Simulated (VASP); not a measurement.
# Fe5Co in VASP: notebook

Runs on Fe5Co. Level: PBE. Tasks: single point.

Everything below comes from runs of VASP 6.6.1. Logs are shortened: lines on timing, memory, paths and dates and some standing lists are left out, and cuts for length are marked.

## (1) The cell of the first run

The cell holds a disordered packing, 24 atoms: a = 6.589 Å, b = 6.467 Å, c = 6.520 Å, α = 91.41°, β = 87.97°, γ = 93.67°.

## (2) Single point, PBE

Contents of INCAR:

```
  PREC = Accurate
  ENCUT = 400
  EDIFF = 1E-6
  ISMEAR = -1
  SIGMA = 0.05
  LREAL = Auto
  LASPH = T
  NELM = 120
  ALGO = Normal
  ISIF = 2
  LWAVE = F
  LCHARG = F
  GGA = PE
  ISYM = -1
  NBANDS = 116
  GGA_COMPAT = F
```

Contents of KPOINTS:

```
explicit points
1
Reciprocal
  0.25000000   0.25000000   0.25000000 1
```

Contents of POSCAR:

```
Fe5Co
1.0
    6.5850490000     -0.2081250000      0.1148480000
   -0.2081250000      6.4634040000     -0.0780520000
    0.1148480000     -0.0780520000      6.5184220000
Fe Co
20 4
Direct
    0.0112441604      0.1671203666      0.3212122059
    0.8443193006      0.8503318979      0.1695489679
    0.5090007818      0.3329042831      0.5118906268
    0.6668958561      1.0123142957      0.5171881324
    0.3344511616      0.4941332395      0.8356366066
    0.5122098892      0.8253637281      1.0088343480
    0.1967496649      0.0017334032      1.0088167029
    0.3533718184      0.3391857339      0.1711156593
    0.6930695895      0.1749339676      0.1413775128
    0.8546259635     -0.0150436983      0.8192931858
    0.5236339737      0.6638024732      0.3331143329
    0.3488002850     -0.0011780343      0.3465872625
    0.1830828686      0.6651913171      0.1723607050
    0.1847269948      0.4947429194      0.5067398442
    0.5091982971      0.1502932237      0.8239241462
    0.0205109371      0.6641649573      0.8258289757
    0.1600140333      0.1418236003      0.6772062815
    0.6962766472      0.6496089740      0.6531243757
    0.8483277828      0.4959561546      0.3254724258
   -0.0032571221      0.3357874298      1.0130003787
    0.3509964581      0.8360612039      0.6625223111
    0.8402915833      0.3464577774      0.6749205428
    0.0083402087      0.8422968424      0.4942214691
    0.6712750339      0.5009029932     -0.0186120375
```

Potentials or basis: VASP PAW PBE potentials, release 64 (Fe, Co).

Run with:

```sh
$ cat potpaw_PBE.64/Fe/POTCAR potpaw_PBE.64/Co/POTCAR > POTCAR
$ mpirun -np 1 vasp_std > vasp.out
```

OUTCAR:

```text
PREC = Accurate
   ENCUT = 400
   EDIFF = 1E-6
   ISMEAR = -1
   LREAL = Auto
   LASPH = T
   NELM = 120
   ISIF = 2
   GGA = PE
   ISYM = -1

 ion  position               nearest neighbor table
   1  0.011  0.167  0.321-  20 2.32  23 2.41  19 2.44   9 2.44   2 2.46  12 2.55  17 2.56   7 2.58
                             8 2.62  14 2.63   4 2.71  22 2.79
   2  0.844  0.850  0.170-   9 2.39  23 2.41   6 2.45  10 2.46   1 2.46  19 2.53  11 2.58  13 2.60
                             7 2.65   4 2.73  24 2.75  16 2.77
   3  0.509  0.333  0.512-  15 2.38   4 2.38  14 2.44  11 2.46  22 2.46   8 2.48  18 2.50  12 2.57
                             5 2.60  19 2.68  17 2.74   9 2.86
   4  0.667  0.012  0.517-  10 2.38   3 2.38  15 2.40  12 2.40  21 2.48  18 2.55  23 2.56  22 2.59
                            11 2.66   9 2.69   1 2.71   2 2.73
   5  0.334  0.494  0.836-  14 2.39  16 2.41   8 2.44  24 2.44  21 2.50  15 2.57   3 2.60   6 2.62
                            13 2.63  20 2.63  17 2.69  18 2.77
   6  0.512  0.825  0.009-  11 2.39  24 2.40   7 2.43  15 2.45   2 2.45  21 2.53  13 2.55   5 2.62
                             9 2.63  12 2.67  10 2.69  18 2.83
   7  0.197  0.002  0.009-  17 2.39   6 2.43  13 2.44  12 2.45  15 2.50   8 2.57   1 2.58  20 2.60
                            10 2.60   2 2.65  21 2.67  16 2.68
   8  0.353  0.339  0.171-   5 2.44  13 2.45   3 2.48  12 2.50   9 2.54  11 2.54  24 2.57   7 2.57
                            20 2.60   1 2.62  14 2.63  15 2.74
   9  0.693  0.175  0.141-  20 2.33  24 2.39   2 2.39  15 2.43   1 2.44   8 2.54  19 2.55   6 2.63
                            10 2.63   4 2.69  12 2.79   3 2.86
  10  0.855  0.985  0.819-  17 2.36   4 2.38  16 2.41   2 2.46  23 2.50  22 2.55  15 2.57  18 2.58
                             7 2.60   9 2.63   6 2.69  20 2.70
  11  0.524  0.664  0.333-   6 2.39  18 2.42   3 2.46  19 2.46  13 2.51  12 2.52   8 2.54   2 2.58
                            21 2.65  14 2.65   4 2.66  24 2.68
  12  0.349  0.999  0.347-  21 2.34   4 2.40   7 2.45   8 2.50  11 2.52   1 2.55  23 2.57   3 2.57
                            13 2.61  17 2.63   6 2.67   9 2.79
  13  0.183  0.665  0.172-   7 2.44   8 2.45  14 2.47  11 2.51  16 2.53   6 2.55  19 2.58   2 2.60
                            20 2.60  12 2.61   5 2.63  23 2.63
  14  0.185  0.495  0.507-   5 2.39   3 2.44  13 2.47  19 2.55  17 2.56  16 2.57  23 2.60  21 2.60
                            22 2.62   8 2.63   1 2.63  11 2.65
  15  0.509  0.150  0.824-   3 2.38   4 2.40   9 2.43   6 2.45  21 2.45   7 2.50  17 2.52   5 2.57
                            10 2.57  22 2.62  24 2.64   8 2.74
  16  0.021  0.664  0.826-   5 2.41  10 2.41  18 2.45  20 2.47  23 2.48  22 2.50  13 2.53  14 2.57
                            21 2.59  24 2.65   7 2.68   2 2.77
  17  0.160  0.142  0.677-  10 2.36   7 2.39  21 2.41  23 2.43  15 2.52  14 2.56  22 2.56   1 2.56
                            12 2.63   5 2.69  20 2.72   3 2.74
  18  0.696  0.650  0.653-  22 2.24  24 2.36  11 2.42  16 2.45   3 2.50  19 2.53  23 2.54   4 2.55
                            10 2.58  21 2.64   5 2.77   6 2.83
  19  0.848  0.496  0.325-   1 2.44  11 2.46  20 2.46  22 2.49   2 2.53  18 2.53   9 2.55  14 2.55
                            24 2.57  13 2.58  23 2.65   3 2.68
  20  0.997  0.336  0.013-   1 2.32   9 2.33  19 2.46  16 2.47  22 2.47  24 2.47   8 2.60   7 2.60
                            13 2.60   5 2.63  10 2.70  17 2.72
  21  0.351  0.836  0.663-  12 2.34  17 2.41  15 2.45   4 2.48   5 2.50   6 2.53  23 2.55  16 2.59
                            14 2.60  18 2.64  11 2.65   7 2.67
  22  0.840  0.346  0.675-  18 2.24   3 2.46  20 2.47  24 2.47  19 2.49  16 2.50  10 2.55  17 2.56
                             4 2.59  15 2.62  14 2.62   1 2.79
  23  0.008  0.842  0.494-   1 2.41   2 2.41  17 2.43  16 2.48  10 2.50  18 2.54  21 2.55   4 2.56
                            12 2.57  14 2.60  13 2.63  19 2.65
  24  0.671  0.501  0.981-  18 2.36   9 2.39   6 2.40   5 2.44  22 2.47  20 2.47  19 2.57   8 2.57
                            15 2.64  16 2.65  11 2.68   2 2.75

IMPORTANT INFORMATION: All symmetrisations will be switched off!
NOSYMM: (Re-)initialisation of all symmetry stuff for point group C_1.

----------------------------------------------------------------------------------------

                                     Primitive cell

  volume of cell :     277.0320

  direct lattice vectors                    reciprocal lattice vectors
     6.585049000 -0.208125000  0.114848000     0.152058621  0.004864718 -0.002620869
    -0.208125000  6.463404000 -0.078052000     0.004864718  0.154895245  0.001769014
     0.114848000 -0.078052000  6.518422000    -0.002620869  0.001769014  0.153478722

  length of vectors
     6.589338086  6.467225015  6.519900885     0.152158991  0.154981714  0.153511291

  position of ions in fractional coordinates (direct lattice)
     0.011244160  0.167120367  0.321212206
     0.844319301  0.850331898  0.169548968
     0.509000782  0.332904283  0.511890627
     0.666895856  0.012314296  0.517188132
     0.334451162  0.494133240  0.835636607
     0.512209889  0.825363728  0.008834348
[... 16 lines left out ...]
     0.008340209  0.842296842  0.494221469
     0.671275034  0.500902993  0.981387963

  ion indices of the primitive-cell ions
   primitive index   ion index
                 1           1
                 2           2
                 3           3
                 4           4
                 5           5
                 6           6
[... 16 lines left out ...]
                23          23
                24          24

----------------------------------------------------------------------------------------

 KPOINTS: explicit points

Read explicit list of k-points.

 Found      1 k-points:

 Following reciprocal coordinates:
            Coordinates               Weight
  0.250000  0.250000  0.250000      1.000000
   k-points           NKPTS =      1   k-points in BZ     NKDIM =      1   number of bands    NBANDS=    116
   number of dos      NEDOS =    301   number of ions     NIONS =     24
   total plane-waves  NPLWV =  96768
   dimension x,y,z NGX =    48 NGY =   42 NGZ =   48
   dimension x,y,z NGXF=    96 NGYF=   84 NGZF=   96
   ions per type =              20   4
   NGX,Y,Z   is equivalent  to a cutoff of  12.11, 10.80, 12.24 a.u.
   NGXF,Y,Z  is equivalent  to a cutoff of  24.22, 21.59, 24.48 a.u.
 SYSTEM =  unknown system
   PREC   = accura    normal or accurate (medium, high low for compatibility)
   ISTART =      0    job   : 0-new  1-cont  2-samecut
   ICHARG =      2    charge: 1-file 2-atom 10-const
   ISPIN  =      1    spin polarized calculation?
   LNONCOLLINEAR =      F non collinear calculations
   LSORBIT =      F    spin-orbit coupling
   LASPH  =      T    aspherical Exc in radial PAW
   ENCUT  =  400.0 eV  29.40 Ry    5.42 a.u.  10.75 10.55 10.63*2*pi/ulx,y,z
   NELM   =    120;   NELMIN=  2; NELMDL= -5     # of ELM steps
   EDIFF  = 0.1E-05   stopping-criterion for ELM
   LREAL  =      T    real-space projection
   EDIFFG = 0.1E-04   stopping-criterion for IOM
   NSW    =      0    number of steps for IOM
   IBRION =     -1    ionic relax: 0-MD 1-quasi-New 2-CG
   NFREE  =      0    steps in history (QN), initial steepest desc. (CG)
   ISIF   =      2    stress and relaxation
   ISYM   =     -1    0-nonsym 1-usesym 2-fastsym
   POTIM  = 0.5000    time-step for ionic-motion
   TEBEG  =    0.0;   TEEND  =   0.0 temperature during run
   PSTRESS=    0.0 pullay stress
   NELECT =     196.0000    total number of electrons
   NUPDOWN=      -1.0000    fix difference up-down
   EMIN   =  10.00;   EMAX   =-10.00  energy-range for DOS
   EFERMI =   0.00;   METHOD = LEGACY
   ISMEAR =    -1;   SIGMA  =   0.05  broadening in eV -4-tet -1-fermi 0-gaus
   EFERMI_NEDOS =   21; number of points for ismear=-14 and -15
   IALGO  =     38    algorithm
   IMIX   =      4    mixing-type and parameters
     AMIX     =   0.40;   BMIX     =  1.00
     AMIX_MAG =   1.60;   BMIX_MAG =  1.00
  volume/ion in A,a.u.               =      11.54        77.90
  Fermi-wavevector in a.u.,A,eV,Ry     =   1.458759  2.756655 28.952896  2.127978
  Thomas-Fermi vector in A             =   2.575406
   LORBIT       =      0    0 simple, 1 ext, 2 COOP (PROOUT), +10 PAW based schemes
   GGA     = PE    functional components
   LHFCALC =     F    Hartree Fock is set to
   AEXX    =    0.0000 exact exchange contribution
   IVDW    =     0    specifies the selected vdW correction
   LEPSILON=     F    determine dielectric tensor
   LRPA    =     F    only Hartree local field effects (RPA)
 non-spin polarized calculation
  energy-cutoff  :      400.00
  volume of cell :      277.03
 maximum number of plane-waves:      5035
 NGX is ok and might be reduce to    42
   NGX = 21   NGY = 21   NGZ = 21

 number of electron     195.9999958 magnetization

 Free energy of the ion-electron system (eV)
  ---------------------------------------------------
  ext. energy  EPLUGINS =         0.00000000
  ---------------------------------------------------
  free energy    TOTEN  =      -186.32157524 eV

  energy without entropy =     -185.95274645  energy(sigma->0) =     -186.13716084

 E-fermi :   6.1833     XC(G=0): -13.0616

 val. band max:        6.1791031286   @ k =   0.2500   0.2500   0.2500
 cond. band min:       6.2417801849   @ k =   0.2500   0.2500   0.2500
 fundamental gap:      0.0626770563
 Fermi energy:         6.1832977873

 k-point     1 :       0.2500    0.2500    0.2500
  band No.  band energies     occupation
      1      -1.3018      2.00000
      2       0.2282      2.00000
      3       0.3414      2.00000
      4       0.4032      2.00000
      5       1.4684      2.00000
      6       1.6108      2.00000
[... 102 lines left out ...]
    109       6.6026      0.00046
    110       6.6346      0.00024
 [bands above 110 left out]

------------------------ aborting loop because EDIFF is reached ----------------------------------------

  FORCE on cell =-STRESS in cart. coord.  units (eV):
  Direction    XX          YY          ZZ          XY          YZ          ZX
  --------------------------------------------------------------------------------------
  -------------------------------------------------------------------------------------
  Total      -46.6575568    -35.3663128    -41.1494225     -2.2950393     -7.5507940      8.7758548
  in kB     -269.8377153   -204.5363216   -237.9821598    -13.2730517    -43.6690031     50.7539780
  external PRESSURE =    -237.4520656 kB  Pullay stress =       0.0000000 kB

 VOLUME and BASIS-vectors are now :
 -----------------------------------------------------------------------------
  energy-cutoff  :      400.00
  volume of cell :      277.03
      direct lattice vectors                 reciprocal lattice vectors
     6.585049000 -0.208125000  0.114848000     0.152058621  0.004864718 -0.002620869
    -0.208125000  6.463404000 -0.078052000     0.004864718  0.154895245  0.001769014
     0.114848000 -0.078052000  6.518422000    -0.002620869  0.001769014  0.153478722

 POSITION                                       TOTAL-FORCE (eV/Angst)
 -----------------------------------------------------------------------------------
      0.07615      1.05275      2.08204         0.302799      0.028411      0.520063
      5.40238      5.30708      1.13579        -0.021008     -1.045184     -0.620963
      3.34130      2.00581      3.36919        -0.201086      0.207682     -0.560013
      4.44838     -0.09957      3.44688         0.977749     -0.301521     -1.264728
      2.19551      3.05895      5.44687         0.522198     -0.094289     -0.241151
      3.20216      5.22737      0.05199        -0.223306      0.239363     -0.176301
[... 16 lines left out ...]
     -0.06362      5.40379      3.15676         0.126573     -0.713111      0.052006
      4.42884      3.02123      6.43510         0.372429      0.111743      0.656438
 -----------------------------------------------------------------------------------
    total drift:                               -0.004634     -0.000040     -0.002432

  FREE ENERGIE OF THE ION-ELECTRON SYSTEM (eV)
  ---------------------------------------------------
  free  energy   TOTEN  =      -186.3215752389 eV

  energy  without entropy=     -185.9527464458  energy(sigma->0) =     -186.13716084
```

Run time: 2.9 min. Hardware: 1 thread of Intel Xeon 6975P-C (Granite Rapids), shared host; peak memory 0.29 GiB.

What came out:

```
Free energy   : -186.3216 eV
Pressure      : -23.7 GPa
Largest force : 1.798 eV/Å
```

Forces in eV/Å, atoms in the order of the input:
```
Fe   0.303  0.028  0.520
Fe  -0.021 -1.045 -0.621
Fe  -0.201  0.208 -0.560
Fe   0.978 -0.302 -1.265
Fe   0.522 -0.094 -0.241
Fe  -0.223  0.239 -0.176
Fe  -0.609 -0.033  0.139
Fe  -0.451 -0.518  0.026
Fe  -0.858 -0.494  1.302
Fe  -0.252  0.580  1.080
Fe  -0.335  0.517  0.197
Fe  -0.242  0.201 -0.737
Fe   0.025  0.097 -0.251
Fe  -0.219 -0.082 -0.316
Fe  -0.148  0.530  0.531
Fe  -0.071  0.104  0.554
Fe   0.896  1.143 -0.764
Fe  -0.910  1.535  0.219
Fe  -0.258  0.126  0.339
Fe   1.104  0.033 -0.724
Co  -0.177 -0.744  0.605
Co   0.649 -1.427 -0.566
Co   0.127 -0.713  0.052
Co   0.372  0.112  0.656
```

Stress tensor (GPa, compression positive):
```
-26.98  -1.33   5.08
 -1.33 -20.45  -4.37
  5.08  -4.37 -23.80
```

Levels at points of the mesh, in eV from the Fermi level:
```tsv
k point	band 96	band 97	band 98	band 99	band 100	band 101	band 102	band 103
(0.25, 0.25, 0.25)	-0.10	-0.04	-0.02	0.00	0.06	0.13	0.17	0.23
```

Caveat: the atoms stand as in a frame of molecular dynamics; the run has no spin polarisation.

## (3) Single point, PBE

Contents of INCAR:

```
PREC = Accurate ; ENCUT = 400
EDIFF = 1E-6 ; ISMEAR = -1
SIGMA = 0.05 ; LREAL = Auto
LASPH = T ; NELM = 120
ALGO = Normal ; ISIF = 2
LWAVE = F ; LCHARG = T
GGA = PE ; LELF = T
LVHAR = T ; ISYM = -1
NBANDS = 116 ; GGA_COMPAT = F
```

KPOINTS is that of step 2.

Contents of POSCAR:

```
Fe5Co
1.0
    6.5850490000     -0.2081250000      0.1148480000
   -0.2081250000      6.4634040000     -0.0780520000
    0.1148480000     -0.0780520000      6.5184220000
Fe Co
20 4
Direct
    0.0011903343      0.1626564044      0.3134617474
    0.8427960521      0.8428235868      0.1297136984
    0.5230015665      0.3296318347      0.4974634567
    0.6741913968      1.0068861248      0.5066330382
    0.3446506890      0.4822904757      0.8327879499
    0.5144589624      0.8274574350      1.0176154788
    0.1915519774     -0.0116203677      1.0144917966
    0.3515912053      0.3067970771      0.1618733152
    0.6745639661      0.1799108618      0.1810582500
    0.8397667185     -0.0024686281      0.8338519339
    0.5340052025      0.6529366054      0.3263879783
    0.3539850232     -0.0077395830      0.3429356734
    0.1817114613      0.6668726414      0.1638599872
    0.1830593540      0.4877137037      0.4850288965
    0.4891122151      0.1549862343      0.8236069137
    0.0242773407      0.6532230393      0.8185912420
    0.1841967184      0.1593241224      0.6665585538
    0.6722788535      0.6685171799      0.6582608829
    0.8629616238      0.5050727966      0.3232158834
    0.0134528954      0.3473203376      1.0016114343
    0.3517784378      0.8255407442      0.6806162682
    0.8425386994      0.3363540380      0.6786714976
   -0.0008673484      0.8412983069      0.4853348907
    0.6866685965      0.4952985899     -0.0021013474
```

Potentials or basis: VASP PAW PBE potentials, release 64 (Fe, Co).

Run with:

```sh
$ cat potpaw_PBE.64/Fe/POTCAR potpaw_PBE.64/Co/POTCAR > POTCAR
$ mpirun -np 1 vasp_std > vasp.out
```

It took 3.2 min on 1 thread of Intel Xeon 6975P-C (Granite Rapids), shared host; peak memory 0.29 GiB.

It converged, with:

| Item | Value |
| --- | --- |
| Free energy | -186.2918 eV |
| Pressure | -23.5 GPa |
| Largest force | 1.953 eV/Å |

Forces in eV/Å, atoms in the order of the input:
```
Fe   0.909  0.201  0.766
Fe   0.319 -0.718  1.788
Fe  -0.853 -0.136 -0.013
Fe   0.403 -0.372 -0.169
Fe   0.059  0.578 -0.041
Fe  -0.447  0.065 -0.963
Fe  -0.408  0.799 -0.683
Fe  -0.839  1.220  0.359
Fe   0.382 -1.289 -0.714
Fe   0.524  0.195 -0.741
Fe  -0.590  0.501  0.083
Fe  -0.264  0.064 -0.087
Fe   0.297 -0.651  0.082
Fe   0.109  0.508  0.431
Fe   1.429  0.150  0.669
Fe  -0.334  0.741  0.259
Fe  -0.723 -0.066 -0.425
Fe   0.471 -0.213  0.342
Fe  -0.519 -0.247  0.322
Fe   0.277 -1.009 -0.175
Co  -0.465  0.082 -0.403
Co   0.322 -0.093 -0.794
Co   0.319 -0.770  0.324
Co  -0.378  0.457 -0.217
```

Stress tensor (GPa, compression positive):
```
-25.94  -0.70   6.00
 -0.70 -20.45  -5.52
  6.00  -5.52 -24.02
```

Levels at points of the mesh, in eV from the Fermi level:
```
           k point  band 94  band 95  band 96  band 97  band 98  band 99  band 100  band 101  band 102  band 103
(0.25, 0.25, 0.25)    -0.21    -0.16    -0.11    -0.08    -0.02     0.03      0.05      0.14      0.16      0.24
```

Caveat: the atoms stand as in a frame of molecular dynamics; the run has no spin polarisation. Spin polarisation is off, so any magnetic state and its effect on volume and gap are missing.
